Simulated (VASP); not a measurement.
# TiTe (Pm-3m) in VASP: a series of runs

TiTe is run at these levels: PBE-based screened hybrid with 25 % exact exchange, PBEsol-based screened hybrid with 25 % exact exchange; tasks: single point.

Everything below comes from runs of VASP 6.6.1. Logs are shortened: lines on timing, memory, paths and dates and some standing lists are left out, and cuts for length are marked.

## Step 1: The cell of the first run

The structure is cubic, space group Pm-3m (No. 221). Conventional cell: a = 3.631 Å, b = 3.631 Å, c = 3.631 Å, α = 90.00°, β = 90.00°, γ = 90.00°. Within 4.1 Å of Ti (site symmetry m-3m) lie 8 Te at 3.14 Å and 6 Ti at 3.63 Å. Within 4.1 Å of Te (site symmetry m-3m) lie 8 Ti at 3.14 Å and 6 Te at 3.63 Å.

## Step 2: Single point, PBE-based screened hybrid with 25 % exact exchange

POSCAR reads:

```
TiTe
1.0
    3.6310931200      0.0000000000      0.0000000000
    0.0000000000      3.6310931200      0.0000000000
    0.0000000000      0.0000000000      3.6310931200
Ti Te
1 1
Direct
    0.0000000000      0.0000000000      0.0000000000
    0.5000000000      0.5000000000      0.5000000000
```

INCAR.step1 reads:

```
PREC = Accurate
ENCUT = 400
EDIFF = 1E-5
ISMEAR = -1
SIGMA = 0.05
LREAL = False
LASPH = True
NELM = 120
ALGO = Normal
ISIF = 2
LWAVE = True
LCHARG = False
NBANDS = 16
GGA = PE
GGA_COMPAT = False
```

INCAR.step2 reads:

```
PREC = Accurate
ENCUT = 400
EDIFF = 1E-6
ISMEAR = -1
SIGMA = 0.05
LREAL = False
LASPH = True
NELM = 120
ALGO = Normal
ISIF = 2
LWAVE = False
LCHARG = False
GGA = PE
LHFCALC = True
AEXX = 0.25
HFSCREEN = 0.3
PRECFOCK = Normal
NBANDS = 16
ISTART = 1
GGA_COMPAT = False
```

KPOINTS reads:

```
regular mesh
0
Gamma
  4 4 4
```

Potentials or basis: VASP PAW PBE potentials, release 64 (Ti_sv, Te).

Started as:

```console
> cat potpaw_PBE.64/Ti_sv/POTCAR potpaw_PBE.64/Te/POTCAR > POTCAR
> cp INCAR.step1 INCAR
> mpirun -np 1 vasp_std > vasp.out
> cp INCAR.step2 INCAR
> mpirun -np 1 vasp_std > vasp.out
```

OUTCAR:

```text
PREC = Accurate
   ENCUT = 400
   EDIFF = 1E-6
   ISMEAR = -1
   LREAL = False
   LASPH = True
   NELM = 120
   ISIF = 2
   GGA = PE
   LHFCALC = True
   AEXX = 0.25
   HFSCREEN = 0.3
   PRECFOCK = Normal
   ISTART = 1

 ion  position               nearest neighbor table
   1  0.000  0.000  0.000-   2 3.14   2 3.14   2 3.14   2 3.14   2 3.14   2 3.14   2 3.14   2 3.14

   2  0.500  0.500  0.500-   1 3.14   1 3.14   1 3.14   1 3.14   1 3.14   1 3.14   1 3.14   1 3.14

  LATTYP: Found a simple cubic cell.
 ALAT       =     3.6310931200

  Lattice vectors:

 A1 = (   3.6310931200,   0.0000000000,   0.0000000000)
 A2 = (   0.0000000000,   3.6310931200,   0.0000000000)
 A3 = (   0.0000000000,   0.0000000000,   3.6310931200)

Analysis of symmetry for initial positions (statically):
=====================================================================
 Subroutine PRICEL returns:
 Original cell was already a primitive cell.

 Routine SETGRP: Setting up the symmetry group for a
 simple cubic supercell.

 Subroutine GETGRP returns: Found 48 space group operations
 (whereof 48 operations were pure point group operations)
 out of a pool of 48 trial point group operations.

The static configuration has the point symmetry O_h .

Analysis of symmetry for dynamics (positions and initial velocities):
=====================================================================
 Subroutine PRICEL returns:
 Original cell was already a primitive cell.

 Routine SETGRP: Setting up the symmetry group for a
 simple cubic supercell.

 Subroutine GETGRP returns: Found 48 space group operations
 (whereof 48 operations were pure point group operations)
 out of a pool of 48 trial point group operations.

The dynamic configuration has the point symmetry O_h .

 Subroutine INISYM returns: Found 48 space group operations
 (whereof 48 operations are pure point group operations),
 and found     1 'primitive' translations

----------------------------------------------------------------------------------------

                                     Primitive cell

  volume of cell :      47.8754

  direct lattice vectors                    reciprocal lattice vectors
     3.631093120  0.000000000  0.000000000     0.275399161  0.000000000  0.000000000
     0.000000000  3.631093120  0.000000000     0.000000000  0.275399161  0.000000000
     0.000000000  0.000000000  3.631093120     0.000000000  0.000000000  0.275399161

  length of vectors
     3.631093120  3.631093120  3.631093120     0.275399161  0.275399161  0.275399161

  position of ions in fractional coordinates (direct lattice)
     0.000000000  0.000000000  0.000000000
     0.500000000  0.500000000  0.500000000

  ion indices of the primitive-cell ions
   primitive index   ion index
                 1           1
                 2           2

----------------------------------------------------------------------------------------

 KPOINTS: regular mesh

Automatic generation of k-mesh.
 Grid dimensions read from file:
 generate k-points for:    4    4    4

 Generating k-lattice:

  Cartesian coordinates                     Fractional coordinates (reciprocal lattice)
     0.068849790  0.000000000  0.000000000     0.250000000  0.000000000  0.000000000
     0.000000000  0.068849790  0.000000000     0.000000000  0.250000000  0.000000000
     0.000000000  0.000000000  0.068849790     0.000000000  0.000000000  0.250000000

  Length of vectors
     0.068849790  0.068849790  0.068849790

  Shift w.r.t. Gamma in fractional coordinates (k-lattice)
     0.000000000  0.000000000  0.000000000

 Subroutine IBZKPT returns following result:
 ===========================================

 Found     10 irreducible k-points:

 Following reciprocal coordinates:
            Coordinates               Weight
  0.000000  0.000000  0.000000      1.000000
  0.250000  0.000000  0.000000      6.000000
  0.500000  0.000000  0.000000      3.000000
  0.250000  0.250000  0.000000     12.000000
  0.500000  0.250000  0.000000     12.000000
  0.500000  0.500000  0.000000      3.000000
  0.250000  0.250000  0.250000      8.000000
  0.500000  0.250000  0.250000     12.000000
  0.500000  0.500000  0.250000      6.000000
  0.500000  0.500000  0.500000      1.000000
   k-points           NKPTS =     10   k-points in BZ     NKDIM =     64   number of bands    NBANDS=     16
   number of dos      NEDOS =    301   number of ions     NIONS =      2
   total plane-waves  NPLWV =  13824
   dimension x,y,z NGX =    24 NGY =   24 NGZ =   24
   dimension x,y,z NGXF=    48 NGYF=   48 NGZF=   48
   ions per type =               1   1
   NGX,Y,Z   is equivalent  to a cutoff of  10.99, 10.99, 10.99 a.u.
   NGXF,Y,Z  is equivalent  to a cutoff of  21.98, 21.98, 21.98 a.u.
 SYSTEM =  unknown system
   PREC   = accura    normal or accurate (medium, high low for compatibility)
   ISTART =      1    job   : 0-new  1-cont  2-samecut
   ICHARG =      0    charge: 1-file 2-atom 10-const
   ISPIN  =      1    spin polarized calculation?
   LNONCOLLINEAR =      F non collinear calculations
   LSORBIT =      F    spin-orbit coupling
   LASPH  =      T    aspherical Exc in radial PAW
   ENCUT  =  400.0 eV  29.40 Ry    5.42 a.u.   5.92  5.92  5.92*2*pi/ulx,y,z
   NELM   =    120;   NELMIN=  2; NELMDL=  0     # of ELM steps
   EDIFF  = 0.1E-05   stopping-criterion for ELM
   LREAL  =      F    real-space projection
   EDIFFG = 0.1E-04   stopping-criterion for IOM
   NSW    =      0    number of steps for IOM
   IBRION =     -1    ionic relax: 0-MD 1-quasi-New 2-CG
   NFREE  =      0    steps in history (QN), initial steepest desc. (CG)
   ISIF   =      2    stress and relaxation
   ISYM   =      3    0-nonsym 1-usesym 2-fastsym
   POTIM  = 0.5000    time-step for ionic-motion
   TEBEG  =    0.0;   TEEND  =   0.0 temperature during run
   PSTRESS=    0.0 pullay stress
   NELECT =      18.0000    total number of electrons
   NUPDOWN=      -1.0000    fix difference up-down
   EMIN   =  10.00;   EMAX   =-10.00  energy-range for DOS
   EFERMI =   0.00;   METHOD = LEGACY
   ISMEAR =    -1;   SIGMA  =   0.05  broadening in eV -4-tet -1-fermi 0-gaus
   EFERMI_NEDOS =   21; number of points for ismear=-14 and -15
   IALGO  =     38    algorithm
   IMIX   =      1    mixing-type and parameters
     AMIX     =   0.40;   BMIX     =  1.00
     AMIX_MAG =   1.60;   BMIX_MAG =  1.00
  volume/ion in A,a.u.               =      23.94       161.54
  Fermi-wavevector in a.u.,A,eV,Ry     =   1.181576  2.232855 18.995387  1.396122
  Thomas-Fermi vector in A             =   2.317847
   LORBIT       =      0    0 simple, 1 ext, 2 COOP (PROOUT), +10 PAW based schemes
   GGA     = PE    functional components
   LHFCALC =     T    Hartree Fock is set to
   PRECFOCK=normal    Normal, Fast or Accurate (Low or Medium for compatibility)
   ENCUT4O =  -1.0   cutoff for four orbital integrals eV
   NKREDX  =     1    reduce k-point grid by
   NKREDY  =     1    reduce k-point grid by
   NKREDZ  =     1    reduce k-point grid by
   AEXX    =    0.2500 exact exchange contribution
   HFSCREEN=    0.3000 screening length (either q_TF or 0.3 A-1)
   HFSCREENC=   0.3000 screening length for correlation (either q_TF or 0.3 A-1)
   ENCUTFOCK=  -1.0 apply spherical cutoff to Coloumb kernel
   IVDW    =     0    specifies the selected vdW correction
   LEPSILON=     F    determine dielectric tensor
   LRPA    =     F    only Hartree local field effects (RPA)
 non-spin polarized calculation
  energy-cutoff  :      400.00
  volume of cell :       47.88
 maximum number of plane-waves:       912
 NGX is ok and might be reduce to    24
  NGX = 18; NGY = 18; NGZ = 18

 number of electron      17.9999975 magnetization

 Free energy of the ion-electron system (eV)
  ---------------------------------------------------
  ext. energy  EPLUGINS =         0.00000000
  ---------------------------------------------------
  free energy    TOTEN  =       -13.42873202 eV

  energy without entropy =      -13.40823003  energy(sigma->0) =      -13.41848103

 E-fermi :   8.2244     XC(G=0):  -8.7815

 val. band max:        8.1945720875   @ k =   0.2500   0.2500   0.2500
 cond. band min:       8.3464575944   @ k =   0.2500   0.0000   0.0000
 fundamental gap:      0.1518855069
 Fermi energy:         8.2244412288

 k-point     1 :       0.0000    0.0000    0.0000
  band No.  band energies     occupation
      1     -54.1458      2.00000
      2     -28.7647      2.00000
      3     -28.7647      2.00000
      4     -28.7647      2.00000
      5      -6.1270      2.00000
      6       6.7498      2.00000
[... 8 lines left out ...]
     15      14.9939      0.00000
     16      14.9939      0.00000

 k-point     2 :       0.2500    0.0000    0.0000
  band No.  band energies     occupation
      1     -54.1439      2.00000
      2     -28.7917      2.00000
      3     -28.7622      2.00000
      4     -28.7622      2.00000
      5      -5.5927      2.00000
      6       3.0970      2.00000
[... 8 lines left out ...]
     15      14.4247      0.00000
     16      17.0329      0.00000

 k-point     3 :       0.5000    0.0000    0.0000
  band No.  band energies     occupation
      1     -54.1421      2.00000
      2     -28.8184      2.00000
      3     -28.7597      2.00000
      4     -28.7597      2.00000
      5      -4.8598      2.00000
      6       0.9759      2.00000
[... 8 lines left out ...]
     15      13.7884      0.00000
     16      15.1352      0.00000

 k-point     4 :       0.2500    0.2500    0.0000
  band No.  band energies     occupation
      1     -54.1423      2.00000
      2     -28.7896      2.00000
      3     -28.7892      2.00000
      4     -28.7602      2.00000
      5      -5.1141      2.00000
      6       3.3868      2.00000
[... 8 lines left out ...]
     15      14.2984      0.00000
     16      16.9940      0.00000
[... 58 lines left out ...]
 k-point     8 :       0.5000    0.2500    0.2500
  band No.  band energies     occupation
      1     -54.1390      2.00000
      2     -28.8140      2.00000
      3     -28.7854      2.00000
      4     -28.7844      2.00000
      5      -4.0524      2.00000
      6       2.1993      2.00000
[... 8 lines left out ...]
     15      12.7975      0.00000
     16      14.5052      0.00000

 k-point     9 :       0.5000    0.5000    0.2500
  band No.  band energies     occupation
      1     -54.1374      2.00000
      2     -28.8116      2.00000
      3     -28.8116      2.00000
      4     -28.7827      2.00000
      5      -3.4979      2.00000
      6       2.8821      2.00000
[... 8 lines left out ...]
     15      13.5741      0.00000
     16      13.5741      0.00000

 k-point    10 :       0.5000    0.5000    0.5000
  band No.  band energies     occupation
      1     -54.1363      2.00000
      2     -28.8088      2.00000
      3     -28.8087      2.00000
      4     -28.8087      2.00000
      5      -2.8153      2.00000
      6       3.0407      2.00000
[... 8 lines left out ...]
     15      11.5900      0.00000
     16      11.5900      0.00000

------------------------ aborting loop because EDIFF is reached ----------------------------------------

  FORCE on cell =-STRESS in cart. coord.  units (eV):
  Direction    XX          YY          ZZ          XY          YZ          ZX
  --------------------------------------------------------------------------------------
  -------------------------------------------------------------------------------------
  Total       -3.9907486     -3.9907486     -3.9907486      0.0000000     -0.0000000      0.0000000
  in kB     -133.5527363   -133.5527363   -133.5527363      0.0000000     -0.0000000      0.0000000
  external PRESSURE =    -133.5527363 kB  Pullay stress =       0.0000000 kB

 VOLUME and BASIS-vectors are now :
 -----------------------------------------------------------------------------
  energy-cutoff  :      400.00
  volume of cell :       47.88
      direct lattice vectors                 reciprocal lattice vectors
     3.631093120  0.000000000  0.000000000     0.275399161  0.000000000  0.000000000
     0.000000000  3.631093120  0.000000000     0.000000000  0.275399161  0.000000000
     0.000000000  0.000000000  3.631093120     0.000000000  0.000000000  0.275399161

 POSITION                                       TOTAL-FORCE (eV/Angst)
 -----------------------------------------------------------------------------------
      0.00000      0.00000      0.00000         0.000000      0.000000      0.000000
      1.81555      1.81555      1.81555         0.000000      0.000000      0.000000
 -----------------------------------------------------------------------------------
    total drift:                                0.000002      0.000000      0.000001

  FREE ENERGIE OF THE ION-ELECTRON SYSTEM (eV)
  ---------------------------------------------------
  free  energy   TOTEN  =       -13.4287320237 eV

  energy  without entropy=      -13.4082300290  energy(sigma->0) =      -13.41848103
```

Wall time 9.2 min (1 thread of Intel Xeon 8259CL, shared host); peak memory 0.25 GiB.

What came out:

```yaml
Free_energy: -13.4287 eV
Pressure: -13.4 GPa
Band_gap_on_the_k_mesh: zero (bands 9 and 10 overlap by 2.91 eV)
```

Caveat: the k points lie up to 0.43 Å⁻¹ apart, too coarse for converged energies and pressures of a metal; the PAW data sets were made with another functional, which shifts forces and pressure a little; spin-orbit coupling is left out, which moves the levels of the heavy elements.

## Step 3: Single point, PBEsol-based screened hybrid with 25 % exact exchange

POSCAR is that of step 2.

INCAR.step1 reads:

```
ALGO = Normal ; EDIFF = 1E-5
ENCUT = 400 ; GGA = PE
GGA_COMPAT = False ; ISIF = 2
ISMEAR = -1 ; LASPH = True
LREAL = False ; LWAVE = True
NBANDS = 16 ; NELM = 120
PREC = Accurate ; SIGMA = 0.05
```

INCAR.step2 reads:

```
AEXX = 0.25 ; ALGO = Normal
EDIFF = 1E-6 ; ENCUT = 400
GGA = PS ; GGA_COMPAT = False
HFSCREEN = 0.207 ; ISIF = 2
ISMEAR = -1 ; ISTART = 1
LASPH = True ; LCHARG = True
LELF = True ; LHFCALC = True
LREAL = False ; LVHAR = True
LWAVE = False ; NBANDS = 16
NELM = 120 ; PREC = Accurate
PRECFOCK = Normal ; SIGMA = 0.05
```

KPOINTS reads:

```
k-points
0
Gamma
  4 4 4
```

Potentials or basis: VASP PAW PBE potentials, release 64 (Ti_sv, Te).

Started as:

```console
> cat potpaw_PBE.64/Ti_sv/POTCAR potpaw_PBE.64/Te/POTCAR > POTCAR
> cp INCAR.step1 INCAR
> mpirun -np 1 vasp_std > vasp.out
> cp INCAR.step2 INCAR
> mpirun -np 1 vasp_std > vasp.out
```

It took 5.2 min on 1 thread of Intel Xeon 8259CL, shared host; peak memory 0.25 GiB.

Results (log left out):

```
Free energy            : -14.4900 eV
Pressure               : -15.9 GPa
Band gap on the k mesh : zero (bands 9 and 10 overlap by 3.06 eV)
```

Levels at points of the mesh, in eV from the Fermi level:
```tsv
k point	band 7	band 8	band 9	band 10	band 11	band 12
(0.00, 0.00, 0.00)	-1.54	-1.51	-1.51	-1.51	1.57	1.57
(0.50, 0.00, 0.00)	-1.95	-1.95	-1.09	1.50	1.72	3.60
(0.50, 0.50, 0.00)	-5.63	-2.00	0.45	0.79	0.79	1.40
(0.50, 0.50, 0.50)	-5.31	-5.31	1.55	1.55	1.55	1.56
```

Caveat: the k points lie up to 0.43 Å⁻¹ apart, too coarse for converged energies and pressures of a metal; the PAW data sets were made with another functional, which shifts forces and pressure a little; spin-orbit coupling is left out, which moves the levels of the heavy elements.

The gap in the log of VASP goes by the Fermi energy; the results here count the filled bands.